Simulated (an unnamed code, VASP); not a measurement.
One calculation of Sn32HO31, two programs

```xyz
64
Lattice="-10.9476 0.0000 0.0000 0.0000 -10.9512 0.0000 0.0000 5.4756 10.2220" Properties=species:S:1:pos:R:3 pbc="T T T"
Sn    0.0192    1.3905    8.8476
Sn   -0.0199   -4.1138    8.8002
Sn   -8.1927    4.1227    8.8030
Sn   -8.2345   -1.3795    8.8499
Sn   -5.5026   -4.1233    8.8117
Sn   -5.4468    1.3690    8.8391
Sn   -2.7642   -1.3777    8.8394
Sn   -2.7062    4.1106    8.8065
Sn   -0.0502   -1.4080    1.3732
Sn   -0.0126   -6.8274    1.3956
Sn   -8.1779   -9.5245    1.3739
Sn   -8.1882   -4.1033    1.4008
Sn   -5.4514   -6.8393    1.3724
Sn   -5.4818   -1.3939    1.3994
Sn   -2.7459   -4.1303    1.3712
Sn   -2.7518   -9.5733    1.3942
Sn   -0.0543    1.4246    3.7348
Sn   -0.0122   -4.0970    3.7233
Sn   -8.1900   -6.8320    3.7210
Sn   -8.1520   -1.4282    3.7613
Sn   -5.4389   -4.1447    3.7489
Sn   -5.4820    1.3759    3.7234
Sn   -2.7490   -1.3903    3.7193
Sn   -2.7511   -6.8306    3.7450
Sn   -0.0239   -1.3519    6.5244
Sn    0.0200   -6.8560    6.4758
Sn   -8.1899    1.3619    6.5254
Sn   -8.2271   -4.0860    6.4816
Sn   -5.4510   -6.8583    6.4848
Sn   -5.5093   -1.3701    6.5192
Sn   -2.7609   -4.1023    6.4846
Sn   -2.7044    1.3574    6.5131
H    -9.6280    0.0551    2.4821
O    -9.5697   -5.4488    2.5607
O    -6.8408   -8.2192    2.5208
O    -6.8372   -2.7489    2.6424
O    -4.0945   -5.4899    2.5535
O    -4.1318   -0.0131    2.5561
O    -1.3647   -2.7385    2.5167
O    -1.3701   -8.2076    2.5971
O    -9.5510    2.7469    7.6606
O    -9.6088   -2.7300    7.6591
O    -6.8448   -5.4660    7.6017
O    -6.8455   -0.0163    7.7151
O    -4.1655   -2.7464    7.6616
O    -4.0457    2.7268    7.6601
O    -1.3693    0.0154    7.7226
O    -1.3639   -5.4874    7.6077
O    -9.5812    0.0078    7.6973
O    -9.5781   -5.4669    7.6196
O    -6.7987    2.7351    7.6728
O    -6.8854   -2.7419    7.6766
O    -4.1048   -5.4846    7.6668
O    -4.1069   -0.0100    7.6396
O    -1.4136   -2.7359    7.6621
O    -1.3262    2.7393    7.6580
O    -9.5777   -8.2272    2.5626
O    -9.5730   -2.6654    2.5604
O    -6.8218   -5.4808    2.5534
O    -6.9237   -0.0119    2.5587
O    -4.1048   -2.7640    2.5537
O    -4.1048   -8.2148    2.5693
O    -1.3457    0.0009    2.5637
O    -1.3689   -5.4742    2.5703
```

Alike in both runs: task single point; functional PBE; k mesh 1 × 1 × 1; occupations gaussian, width 0.05 eV; collinear spin.

```csv
,VASP,unnamed code
version,VASP 6.6.1,unnamed code
potentials or method,"VASP PAW PBE potentials, release 64 (Sn_d, H, O)","scalar-relativistic, plane waves, PAW"
plane-wave cutoff (eV),520,420
valence electrons in the cell,635,635
```

```tsv
	VASP	unnamed code	unnamed code less VASP
rms of the force components (eV/Å)	0.036	0.015	-0.0210
```

Atom by atom the forces differ by 0.032 eV/Å (rms over components). With one functional, cell and mesh, what is left measures potentials, basis and numerics. The unnamed code's warnings: stability check not made.

How long it took:

|  | VASP | unnamed code |
| --- | --- | --- |
| wall time | not given | 34 s |
| run on | 1 MPI rank | 8 threads |
| processor | AMD EPYC 7R13 (Zen 3) | Arm Neoverse V1 |
| GPUs | 1 NVIDIA H100 GPU | none |
| launch command | `mpirun -np 1 vasp_gam > vasp.out` | `dft run input.yaml --threads 8 --pin off --max-ram 16384MiB --backend cpu --events-out ev --progress --plain --runs-dir out` |

Each run was timed once on a host shared with other jobs, which can slow it. A run may also have computed things that aren't shown. The unnamed code was a development build.
